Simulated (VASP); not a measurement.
# P (R-3m) in VASP: single point with PBE

Aim: the single point of P with PBE.

All numbers are computed with VASP 6.6.1; they aren't measurements. Logs are shortened: lines on timing, memory, paths and dates and some standing lists are left out, and cuts for length are marked.

### Step 1. The cell of the first run

Symmetry: R-3m, No. 166, trigonal system. Conventional cell: a = 3.481 Å, b = 3.481 Å, c = 9.209 Å, α = 90.00°, β = 90.00°, γ = 120.00°. P (site symmetry 3m) has 6 P at 2.32 to 2.78 Å within 3.1 Å.

### Step 2. Single point, PBE

POSCAR reads:

```
P
1.0
    1.7406702677      1.0049764476      3.0698207066
   -1.7406702677      1.0049764476      3.0698207066
    0.0000000000     -2.0099528952      3.0698207066
P
2
Direct
    0.2293344516      0.2293344516      0.2293344516
    0.7706655484      0.7706655484      0.7706655484
```

INCAR.step1 reads:

```
SYSTEM = P
PREC = Accurate
ENCUT = 520
EDIFF = 1E-6
ISMEAR = 0
SIGMA = 0.1
LREAL = .False.
LASPH = .True.
NELM = 60
ALGO = Normal
ISIF = 2
LWAVE = .False.
LCHARG = .True.
GGA = PE
NBANDS = 12
```

KPOINTS.step1 reads:

```
regular mesh
0
Gamma
  18 18 18
  0 0 0
```

INCAR.step2 reads:

```
SYSTEM = P
PREC = Accurate
ENCUT = 520
EDIFF = 1E-6
ISMEAR = -5
SIGMA = 0.1
LREAL = .False.
LASPH = .True.
NELM = 60
ALGO = Normal
ISIF = 2
LWAVE = .False.
LCHARG = .False.
GGA = PE
LORBIT = 11
NBANDS = 12
NEDOS = 1001
ICHARG = 11
```

KPOINTS.step2 reads:

```
regular mesh
0
Gamma
  27 27 27
  0 0 0
```

Potentials or basis: VASP PAW PBE potentials, release 64 (P).

Started as:

```console
$ cat potpaw_PBE.64/P/POTCAR > POTCAR
$ cp INCAR.step1 INCAR
$ cp KPOINTS.step1 KPOINTS
$ mpirun -np 1 vasp_std > vasp.out
$ cp INCAR.step2 INCAR
$ cp KPOINTS.step2 KPOINTS
$ mpirun -np 1 vasp_std > vasp.out
```

OUTCAR:

```text
SYSTEM = P
   PREC = Accurate
   ENCUT = 520
   EDIFF = 1E-6
   ISMEAR = -5
   LREAL = .False.
   LASPH = .True.
   NELM = 60
   ISIF = 2
   GGA = PE
   LORBIT = 11
   ICHARG = 11

 ion  position               nearest neighbor table
   1  0.229  0.229  0.229-   2 2.32   2 2.32   2 2.32   2 2.78   2 2.78   2 2.78
   2  0.771  0.771  0.771-   1 2.32   1 2.32   1 2.32   1 2.78   1 2.78   1 2.78

  LATTYP: Found a trigonal (rhomboedric) cell.
 ALAT       =     3.6692928218
 COS(alpha) =     0.5499111280

  Lattice vectors:

 A1 = (   1.7406702677,   1.0049764476,   3.0698207066)
 A2 = (  -1.7406702677,   1.0049764476,   3.0698207066)
 A3 = (   0.0000000000,  -2.0099528952,   3.0698207066)

Analysis of symmetry for initial positions (statically):
=====================================================================
 Subroutine PRICEL returns:
 Original cell was already a primitive cell.

 Routine SETGRP: Setting up the symmetry group for a
 trigonal (rhombohedral) supercell.

 Subroutine GETGRP returns: Found 12 space group operations
 (whereof 12 operations were pure point group operations)
 out of a pool of 12 trial point group operations.

The static configuration has the point symmetry D_3d.

Analysis of symmetry for dynamics (positions and initial velocities):
=====================================================================
 Subroutine PRICEL returns:
 Original cell was already a primitive cell.

 Routine SETGRP: Setting up the symmetry group for a
 trigonal (rhombohedral) supercell.

 Subroutine GETGRP returns: Found 12 space group operations
 (whereof 12 operations were pure point group operations)
 out of a pool of 12 trial point group operations.

The dynamic configuration has the point symmetry D_3d.

 Subroutine INISYM returns: Found 12 space group operations
 (whereof 12 operations are pure point group operations),
 and found     1 'primitive' translations

----------------------------------------------------------------------------------------

                                     Primitive cell

  volume of cell :      32.2208

  direct lattice vectors                    reciprocal lattice vectors
     1.740670268  1.004976448  3.069820707     0.287245672  0.165841366  0.108583975
    -1.740670268  1.004976448  3.069820707    -0.287245672  0.165841366  0.108583975
     0.000000000 -2.009952895  3.069820707     0.000000000 -0.331682732  0.108583975

  length of vectors
     3.669292822  3.669292822  3.669292822     0.349004175  0.349004175  0.349004175

  position of ions in fractional coordinates (direct lattice)
     0.229334452  0.229334452  0.229334452
     0.770665548  0.770665548  0.770665548

  ion indices of the primitive-cell ions
   primitive index   ion index
                 1           1
                 2           2

----------------------------------------------------------------------------------------

 KPOINTS: regular mesh

Automatic generation of k-mesh.
 Grid dimensions read from file:
 generate k-points for:   27   27   27

 Generating k-lattice:

  Cartesian coordinates                     Fractional coordinates (reciprocal lattice)
     0.010638729  0.006142273  0.004021629     0.037037037  0.000000000  0.000000000
    -0.010638729  0.006142273  0.004021629     0.000000000  0.037037037  0.000000000
     0.000000000 -0.012284546  0.004021629     0.000000000  0.000000000  0.037037037

  Length of vectors
     0.012926081  0.012926081  0.012926081

  Shift w.r.t. Gamma in fractional coordinates (k-lattice)
     0.000000000  0.000000000  0.000000000

 TETIRR: Found   9855 inequivalent tetrahedra from   118098

 Subroutine IBZKPT returns following result:
 ===========================================

 Found   1834 irreducible k-points:

 Following reciprocal coordinates:
            Coordinates               Weight
  0.000000  0.000000  0.000000      1.000000
  0.037037  0.000000  0.000000      6.000000
  0.074074  0.000000  0.000000      6.000000
  0.111111 -0.000000  0.000000      6.000000
  0.148148 -0.000000  0.000000      6.000000
  0.185185  0.000000  0.000000      6.000000
[... 16 lines left out ...]
  0.333333  0.037037  0.000000     12.000000
  0.370370  0.037037  0.000000     12.000000
 [... further k-points ...]
   k-points           NKPTS =   1834   k-points in BZ     NKDIM =   1834   number of bands    NBANDS=     12
   number of dos      NEDOS =   1001   number of ions     NIONS =      2
   total plane-waves  NPLWV =  21952
   dimension x,y,z NGX =    28 NGY =   28 NGZ =   28
   dimension x,y,z NGXF=    56 NGYF=   56 NGZF=   56
   ions per type =               2
   NGX,Y,Z   is equivalent  to a cutoff of  12.69, 12.69, 12.69 a.u.
   NGXF,Y,Z  is equivalent  to a cutoff of  25.37, 25.37, 25.37 a.u.
 SYSTEM =  P
   PREC   = accura    normal or accurate (medium, high low for compatibility)
   ISTART =      0    job   : 0-new  1-cont  2-samecut
   ICHARG =     11    charge: 1-file 2-atom 10-const
   ISPIN  =      1    spin polarized calculation?
   LNONCOLLINEAR =      F non collinear calculations
   LSORBIT =      F    spin-orbit coupling
   LASPH  =      T    aspherical Exc in radial PAW
   ENCUT  =  520.0 eV  38.22 Ry    6.18 a.u.   6.82  6.82  6.82*2*pi/ulx,y,z
   NELM   =     60;   NELMIN=  2; NELMDL=  0     # of ELM steps
   EDIFF  = 0.1E-05   stopping-criterion for ELM
   LREAL  =      F    real-space projection
   EDIFFG = 0.1E-04   stopping-criterion for IOM
   NSW    =      0    number of steps for IOM
   IBRION =     -1    ionic relax: 0-MD 1-quasi-New 2-CG
   NFREE  =      0    steps in history (QN), initial steepest desc. (CG)
   ISIF   =      2    stress and relaxation
   ISYM   =      2    0-nonsym 1-usesym 2-fastsym
   POTIM  = 0.5000    time-step for ionic-motion
   TEBEG  =    0.0;   TEEND  =   0.0 temperature during run
   PSTRESS=    0.0 pullay stress
   NELECT =      10.0000    total number of electrons
   NUPDOWN=      -1.0000    fix difference up-down
   EMIN   =  10.00;   EMAX   =-10.00  energy-range for DOS
   EFERMI =   0.00;   METHOD = LEGACY
   ISMEAR =    -5;   SIGMA  =   0.10  broadening in eV -4-tet -1-fermi 0-gaus
   EFERMI_NEDOS =   21; number of points for ismear=-14 and -15
   IALGO  =     38    algorithm
   IMIX   =      4    mixing-type and parameters
     AMIX     =   0.40;   BMIX     =  1.00
     AMIX_MAG =   1.60;   BMIX_MAG =  1.00
  volume/ion in A,a.u.               =      16.11       108.72
  Fermi-wavevector in a.u.,A,eV,Ry     =   1.108399  2.094570 16.715401  1.228547
  Thomas-Fermi vector in A             =   2.244925
   LORBIT       =     11    0 simple, 1 ext, 2 COOP (PROOUT), +10 PAW based schemes
   GGA     = PE    functional components
   LHFCALC =     F    Hartree Fock is set to
   AEXX    =    0.0000 exact exchange contribution
   IVDW    =     0    specifies the selected vdW correction
   LEPSILON=     F    determine dielectric tensor
   LRPA    =     F    only Hartree local field effects (RPA)
 non-spin polarized calculation
 Fermi weights with tetrahedron method with Bloechl corrections
  energy-cutoff  :      520.00
  volume of cell :       32.22
 maximum number of plane-waves:       890

 number of electron      10.0000001 magnetization

 Free energy of the ion-electron system (eV)
  ---------------------------------------------------
  ext. energy  EPLUGINS =         0.00000000
  ---------------------------------------------------
  free energy    TOTEN  =       -10.64965493 eV

  energy without entropy =      -10.64965493  energy(sigma->0) =      -10.64965493

 E-fermi :   8.9744     XC(G=0): -10.7745

 val. band max:        9.0504817992   @ k =   0.3704   0.2963   0.2963
 cond. band min:       8.9104169546   @ k =  -0.4444   0.4815   0.4074
 fundamental gap:     -0.1400648446
 Fermi energy:         8.9744331128

 k-point     1 :       0.0000    0.0000    0.0000
  band No.  band energies     occupation
      1      -7.4662      2.00000
      2       5.5262      2.00000
      3       5.9894      2.00000
      4       6.0866      2.00000
      5       6.0866      2.00000
      6      10.5255      0.00000
      7      11.7605      0.00000
      8      11.7605      0.00000
      9      14.5693      0.00000
     10      14.5693      0.00000
     11      15.7736      0.00000
     12      15.9253      0.00000

 k-point     2 :       0.0370    0.0000    0.0000
  band No.  band energies     occupation
      1      -7.4442      2.00000
      2       5.1516      2.00000
      3       5.9949      2.00000
      4       6.0715      2.00000
      5       6.3608      2.00000
      6      10.5854      0.00000
      7      11.7485      0.00000
      8      11.7521      0.00000
      9      14.4094      0.00000
     10      14.4367      0.00000
     11      15.2634      0.00000
     12      16.1926      0.00000

 k-point     3 :       0.0741    0.0000    0.0000
  band No.  band energies     occupation
      1      -7.3780      2.00000
      2       4.5341      2.00000
      3       5.9597      2.00000
      4       6.0284      2.00000
      5       6.7423      2.00000
      6      10.7293      0.00000
      7      11.7057      0.00000
      8      11.7243      0.00000
      9      14.0541      0.00000
     10      14.1626      0.00000
     11      14.9298      0.00000
     12      16.7768      0.00000
[... 286 lines left out ...]
 k-point    23 :       0.3333    0.0370    0.0000
  band No.  band energies     occupation
      1      -5.8285      2.00000
      2      -0.2846      2.00000
      3       5.3118      2.00000
      4       5.6127      2.00000
      5       8.1942      2.00000
      6       9.3750      0.00000
      7      10.0055      0.00000
      8      10.5222      0.00000
      9      15.4464      0.00000
     10      16.0040      0.00000
     11      16.8055      0.00000
     12      22.2998      0.00000

 k-point    24 :       0.3704    0.0370    0.0000
  band No.  band energies     occupation
      1      -5.4430      2.00000
      2      -0.9721      2.00000
      3       5.2711      2.00000
      4       5.6184      2.00000
      5       8.2005      2.00000
      6       9.1972     -0.00058
      7       9.6997      0.00000
      8      10.2699      0.00000
      9      16.1906      0.00000
     10      16.5261      0.00000
     11      17.5729      0.00000
     12      21.9671      0.00000

 [... further k-points ...]

------------------------ aborting loop because EDIFF is reached ----------------------------------------

  FORCE on cell =-STRESS in cart. coord.  units (eV):
  Direction    XX          YY          ZZ          XY          YZ          ZX
  --------------------------------------------------------------------------------------
  -------------------------------------------------------------------------------------
  Total       -0.0478208     -0.0478208     -0.0350086      0.0000000      0.0000000      0.0000000
  in kB       -2.3778834     -2.3778834     -1.7407990      0.0000000      0.0000000      0.0000000
  external PRESSURE =      -2.1655219 kB  Pullay stress =       0.0000000 kB

 VOLUME and BASIS-vectors are now :
 -----------------------------------------------------------------------------
  energy-cutoff  :      520.00
  volume of cell :       32.22
      direct lattice vectors                 reciprocal lattice vectors
     1.740670268  1.004976448  3.069820707     0.287245672  0.165841366  0.108583975
    -1.740670268  1.004976448  3.069820707    -0.287245672  0.165841366  0.108583975
     0.000000000 -2.009952895  3.069820707     0.000000000 -0.331682732  0.108583975

 POSITION                                       TOTAL-FORCE (eV/Angst)
 -----------------------------------------------------------------------------------
      0.00000      0.00000      2.11205         0.000000      0.000000     -0.050891
      0.00000      0.00000      7.09742         0.000000     -0.000000      0.050891
 -----------------------------------------------------------------------------------
    total drift:                               -0.000000     -0.000000      0.000000

  FREE ENERGIE OF THE ION-ELECTRON SYSTEM (eV)
  ---------------------------------------------------
  free  energy   TOTEN  =       -10.6496549333 eV

  energy  without entropy=      -10.6496549333  energy(sigma->0) =      -10.64965493

 total charge

# of ion       s       p       d       tot
------------------------------------------
    1        1.091   1.322   0.000   2.413
    2        1.091   1.322   0.000   2.413
--------------------------------------------------
tot          2.182   2.643   0.000   4.825
```

Run time: 7.8 min. Hardware: 1 thread of Intel Xeon 6975P-C (Granite Rapids), shared host; peak memory 0.6 GiB.

Results:

| Quantity | Value |
| --- | --- |
| Valence electrons inside the program's atomic spheres | P 2.41 |
